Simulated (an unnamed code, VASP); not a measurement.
## SnO in VASP and in the unnamed code

The input INCAR:

```
PREC     = Accurate       # precision mode
ENCUT    = 600            # plane-wave cutoff, eV
EDIFF    = 1E-6           # SCF threshold, eV
ISMEAR   = 0              # smearing method
SIGMA    = 0.15           # smearing width, eV
LREAL    = False          # projectors in reciprocal space
LASPH    = True           # aspherical terms in the spheres
NELM     = 120            # most SCF steps
ALGO     = Normal         # electronic algorithm
ISIF     = 2              # what is computed and relaxed
LWAVE    = False          # write WAVECAR
LCHARG   = True           # write CHGCAR
GGA      = PS             # functional
IVDW     = 12             # dispersion correction
LELF     = True           # ELF
LVHAR    = True         
NBANDS   = 28             # bands
GGA_COMPAT= False
```

File KPOINTS:

```
Automatic mesh
0
Gamma
  12 12 10
```

POSCAR

```
SnO
1.0
    3.7703910616      0.0000000000      0.0000000000
    0.0000000000      3.7703910616      0.0000000000
    0.0000000000      0.0000000000      4.5633702865
Sn O
2 2
Direct
    0.0401959487      0.5401959487      0.2864696672
    0.5401959487      0.0401959487      0.7799524884
    0.0000000000      0.0000000000      0.0000000000
    0.5000000000      0.5000000000      0.0000000000
```

Input for the unnamed code:

```yaml
crystal:
  lattice:
    - [3.7703910616, 0.0, 0.0]
    - [0.0, 3.7703910616, 0.0]
    - [0.0, 0.0, 4.5633702865]
  atoms:
    - { symbol: Sn, position: [0.0401959487, 0.5401959487, 0.2864696672] }
    - { symbol: Sn, position: [0.5401959487, 0.0401959487, 0.7799524884] }
    - { symbol: O, position: [0.0, 0.0, 0.0] }
    - { symbol: O, position: [0.5, 0.5, 0.0] }
basis:
  ecutwfc: 420
kpoints:
  mp_grid: { grid: [12, 12, 10] }
hamiltonian:
  xc: pbesol
  dispersion: d3bj
scf:
  occupations: { method: gaussian, width: 0.15 }
output:
  forces: true
  stress: true
  eigenvalues: true
```

Change from the starting cell: all Sn atoms moved +0.263 Å, as atom 1 along Cartesian [1 1 1].

Alike in both runs: task single point; functional PBEsol; dispersion D3(BJ); k mesh 12 × 12 × 10; occupations gaussian, width 0.15 eV; no spin polarisation.

|  | VASP | unnamed code |
| --- | --- | --- |
| version | VASP 6.6.1 | unnamed code |
| potentials or method | VASP PAW PBE potentials, release 64 (Sn_d, O) | scalar-relativistic, plane waves, PAW |
| plane-wave cutoff (eV) | 600 | 420 |
| valence electrons in the cell | 40 | 40 |

The unnamed code gave:

- gap on the k mesh at the Fermi level (eV): none
- pressure (GPa): 3.3
- traceless stress, the component that is largest in VASP (GPa): 1.64
- rms of the force components (eV/Å): 1.012

Q: Which values does VASP return?

A: gap on the k mesh at the Fermi level (eV): none; pressure (GPa): 3.5; traceless stress, the component that is largest in VASP (GPa): 1.65; rms of the force components (eV/Å): 1.034.

VASP's potentials were made for PBE, not for PBEsol. Atom by atom the forces differ by 0.037 eV/Å (rms over components). A gap of «none» marks a metal or a gap that the smearing closes.

Run times:

- unnamed code: 25 s of wall time on 1 thread of an Intel Xeon 6975P-C (Granite Rapids), started by `dft run input.yaml --threads 1 --pin off --max-ram 2560MiB --backend cpu --events-out ev --progress --plain --runs-dir out`.

Each time is that of a single run on a host shared with other jobs, which can slow it. A run may also have computed things that aren't shown. The unnamed code was a development build. These times show the scale of the cost.
